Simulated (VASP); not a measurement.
# MnHg (P4/mmm) in VASP: notebook, part 2 of 2

VASP 6.6.1.

## (4) Single point, PBE, collinear spin, ferromagnetic start (18.98 Å³/atom)

This run uses another cell than the first one, of 18.98 Å³/atom.

The input, INCAR:

```
SYSTEM = MnHg
  ALGO = Normal
  EDIFF = 1E-6
  ENCUT = 520
  GGA = PE
  ISIF = 2
  ISMEAR = -1
  ISPIN = 2
  LASPH = .TRUE.
  LCHARG = .TRUE.
  LELF = .TRUE.
  LMAXMIX = 4
  LORBIT = 11
  LREAL = .FALSE.
  LVHAR = .TRUE.
  LWAVE = .FALSE.
  MAGMOM = 4 0
  NBANDS = 24
  NELM = 150
  PREC = Accurate
  SIGMA = 0.05
```

The input, KPOINTS:

```
k-points
0
G
  11 11 11
  0 0 0
```

The input, POSCAR:

```
MnHg
1.0
    3.3524869601      0.0000000000      0.0000000000
    0.0000000000      3.3524869601      0.0000000000
    0.0000000000      0.0000000000      3.3779772807
Mn Hg
1 1
Direct
    0.5000000000      0.5000000000      0.5000000000
    0.0000000000      0.0000000000      0.0000000000
```

Potentials or basis: VASP PAW PBE potentials, release 64 (Mn_pv, Hg).

Started as:

```console
> cat potpaw_PBE.64/Mn_pv/POTCAR potpaw_PBE.64/Hg/POTCAR > POTCAR
> mpirun -np 1 vasp_std > vasp.out
```

OUTCAR:

```text
SYSTEM = MnHg
   EDIFF = 1E-6
   ENCUT = 520
   GGA = PE
   ISIF = 2
   ISMEAR = -1
   ISPIN = 2
   LASPH = .TRUE.
   LORBIT = 11
   LREAL = .FALSE.
   NELM = 150
   PREC = Accurate

 ion  position               nearest neighbor table
   1  0.500  0.500  0.500-   2 2.91   2 2.91   2 2.91   2 2.91   2 2.91   2 2.91   2 2.91   2 2.91

   2  0.000  0.000  0.000-   1 2.91   1 2.91   1 2.91   1 2.91   1 2.91   1 2.91   1 2.91   1 2.91

  LATTYP: Found a simple tetragonal cell.
 ALAT       =     3.3524869601
 C/A-ratio  =     1.0076034063

  Lattice vectors:

 A1 = (   3.3524869601,   0.0000000000,   0.0000000000)
 A2 = (   0.0000000000,   3.3524869601,   0.0000000000)
 A3 = (   0.0000000000,   0.0000000000,   3.3779772807)

Analysis of symmetry for initial positions (statically):
=====================================================================
 Subroutine PRICEL returns:
 Original cell was already a primitive cell.

 Routine SETGRP: Setting up the symmetry group for a
 simple tetragonal supercell.

 Subroutine GETGRP returns: Found 16 space group operations
 (whereof 16 operations were pure point group operations)
 out of a pool of 16 trial point group operations.

The static configuration has the point symmetry D_4h.

Analysis of symmetry for dynamics (positions and initial velocities):
=====================================================================
 Subroutine PRICEL returns:
 Original cell was already a primitive cell.

 Routine SETGRP: Setting up the symmetry group for a
 simple tetragonal supercell.

 Subroutine GETGRP returns: Found 16 space group operations
 (whereof 16 operations were pure point group operations)
 out of a pool of 16 trial point group operations.

The dynamic configuration has the point symmetry D_4h.

Analysis of structural, dynamic, and magnetic symmetry:
=====================================================================
 Subroutine PRICEL returns:
 Original cell was already a primitive cell.

 Routine SETGRP: Setting up the symmetry group for a
 simple tetragonal supercell.

 Subroutine GETGRP returns: Found 16 space group operations
 (whereof 16 operations were pure point group operations)
 out of a pool of 16 trial point group operations.

[... 146 lines left out ...]
  energy without entropy =       -8.48366471  energy(sigma->0) =       -8.48900630

 E-fermi :   5.1831     XC(G=0): -11.4603

 val. band max:        5.1690979796   @ k =   0.0000   0.0000   0.2727
 cond. band min:       5.1844606079   @ k =   0.3636   0.3636   0.0909
 fundamental gap:      0.0153626283
 Fermi energy:         5.1830909518

 spin component 1

 k-point     1 :       0.0000    0.0000    0.0000
  band No.  band energies     occupation
      1     -45.1209      1.00000
      2     -45.1180      1.00000
      3     -45.1180      1.00000
      4      -4.2119      1.00000
      5      -2.9141      1.00000
      6      -2.9040      1.00000
[... 637 lines left out ...]
     23      21.4646      0.00000
     24      23.0541      0.00000

 [... further k-points ...]

 spin component 2

 k-point     1 :       0.0000    0.0000    0.0000
  band No.  band energies     occupation
      1     -40.9744      1.00000
      2     -40.9717      1.00000
      3     -40.9717      1.00000
      4      -3.9825      1.00000
      5      -2.8946      1.00000
      6      -2.8825      1.00000
[... 637 lines left out ...]
     23      21.8723      0.00000
     24      23.5178      0.00000

 [... further k-points ...]

------------------------ aborting loop because EDIFF is reached ----------------------------------------

  FORCE on cell =-STRESS in cart. coord.  units (eV):
  Direction    XX          YY          ZZ          XY          YZ          ZX
  --------------------------------------------------------------------------------------
  -------------------------------------------------------------------------------------
  Total       -0.4261177     -0.4261177     -0.4754570      0.0000000      0.0000000      0.0000000
  in kB      -17.9824643    -17.9824643    -20.0646195      0.0000000      0.0000000      0.0000000
  external PRESSURE =     -18.6765161 kB  Pullay stress =       0.0000000 kB

 VOLUME and BASIS-vectors are now :
 -----------------------------------------------------------------------------
  energy-cutoff  :      520.00
  volume of cell :       37.97
      direct lattice vectors                 reciprocal lattice vectors
     3.352486960  0.000000000  0.000000000     0.298286022  0.000000000  0.000000000
     0.000000000  3.352486960  0.000000000     0.000000000  0.298286022  0.000000000
     0.000000000  0.000000000  3.377977281     0.000000000  0.000000000  0.296035147

 POSITION                                       TOTAL-FORCE (eV/Angst)
 -----------------------------------------------------------------------------------
      1.67624      1.67624      1.68899         0.000000      0.000000      0.000000
      0.00000      0.00000      0.00000         0.000000      0.000000      0.000000
 -----------------------------------------------------------------------------------
    total drift:                                0.000000      0.000000      0.000000

  FREE ENERGIE OF THE ION-ELECTRON SYSTEM (eV)
  ---------------------------------------------------
  free  energy   TOTEN  =        -8.4943478951 eV

  energy  without entropy=       -8.4836647059  energy(sigma->0) =       -8.48900630

 total charge

# of ion       s       p       d       tot
------------------------------------------
    1        0.247   6.162   4.955  11.364
    2        0.816   0.488   9.254  10.558
--------------------------------------------------
tot          1.063   6.649  14.209  21.921

 magnetization (x)

# of ion       s       p       d       tot
------------------------------------------
    1        0.030   0.018   3.868   3.916
    2       -0.037  -0.056   0.047  -0.047
--------------------------------------------------
tot         -0.007  -0.038   3.914   3.869
```

OSZICAR:

```text
N       E                     dE             d eps       ncg     rms          rms(c)
DAV:   1     0.232443620338E+03    0.23244E+03   -0.13735E+04 12248   0.116E+03
DAV:   2    -0.150420034307E+01   -0.23395E+03   -0.22233E+03 12648   0.339E+02
DAV:   3    -0.891270530898E+01   -0.74085E+01   -0.73843E+01 14232   0.681E+01
DAV:   4    -0.896741638872E+01   -0.54711E-01   -0.54708E-01 13512   0.549E+00
DAV:   5    -0.896827229915E+01   -0.85591E-03   -0.85589E-03 14736   0.622E-01    0.932E+00
DAV:   6    -0.868816645454E+01    0.28011E+00   -0.71534E+00 13792   0.195E+01    0.765E+00
DAV:   7    -0.850518384541E+01    0.18298E+00   -0.20023E+00 14264   0.120E+01    0.465E+00
DAV:   8    -0.849700026104E+01    0.81836E-02   -0.53560E-02 12936   0.167E+00    0.254E+00
DAV:   9    -0.849416682082E+01    0.28334E-02   -0.18446E-02 14096   0.907E-01    0.881E-01
DAV:  10    -0.849427021978E+01   -0.10340E-03   -0.28230E-03 13024   0.458E-01    0.930E-02
DAV:  11    -0.849432984234E+01   -0.59623E-04   -0.16373E-04 13656   0.104E-01    0.292E-02
DAV:  12    -0.849434381282E+01   -0.13970E-04   -0.25813E-05 13784   0.365E-02    0.222E-02
DAV:  13    -0.849434806635E+01   -0.42535E-05   -0.47078E-06 13552   0.163E-02    0.911E-03
DAV:  14    -0.849434789515E+01    0.17120E-06   -0.42315E-07  7160   0.549E-03
   1 F= -.84943479E+01 E0= -.84890063E+01  d E =-.106832E-01  mag=     4.0294
```

It took 1.7 min on 1 thread of AMD EPYC 9R45 (Zen 5), shared host; peak memory 0.27 GiB.

Results:

- Free energy: -8.4943 eV
- Pressure: -1.9 GPa
- Net moment: 4.03 μB per cell
- Site moments: Mn +3.92; Hg -0.05 μB
- Valence electrons inside the program's atomic spheres: Mn 11.36; Hg 10.56

Levels at points of the mesh, in eV from the Fermi level:
Spin up:
```csv
k point,band 13,band 14,band 15,band 16,band 17,band 18
"(0.00, 0.00, 0.00)",-2.22,-2.21,4.58,4.79,4.79,7.97
```
Spin down:
```
           k point  band 6  band 7  band 8  band 9  band 10  band 11  band 12  band 13  band 14  band 15
(0.00, 0.00, 0.00)   -8.07   -7.00   -7.00   -6.99     0.34     0.36     1.40     1.40     1.41     4.95
```

Caveat: spin-orbit coupling is left out, which moves the levels of the heavy elements.

## (5) The runs side by side

| cell | gap on the mesh (eV) | pressure (GPa) | moment (μB) |
| --- | --- | --- | --- |
| a = 3.266, b = 3.266, c = 3.291 Å, 2 atoms | none | 4.0 | 3.81 |
| a = 3.310, b = 3.310, c = 3.335 Å, 2 atoms | none | 1.0 | 3.96 |
| a = 3.352, b = 3.352, c = 3.378 Å, 2 atoms | none | -1.9 | 4.03 |

Alike in all rows: task single point; level PBE; potentials or basis VASP PAW PBE potentials, release 64 (Mn_pv, Hg); spin collinear, ferromagnetic start; k mesh 11 × 11 × 11; cutoff (eV) 520; smearing fermi-dirac 0.05 eV.

Caveats: spin-orbit coupling is left out, which moves the levels of the heavy elements; the cell stands under pressure (at least some runs).

Absolute energies hang on the potentials; compare differences alone.
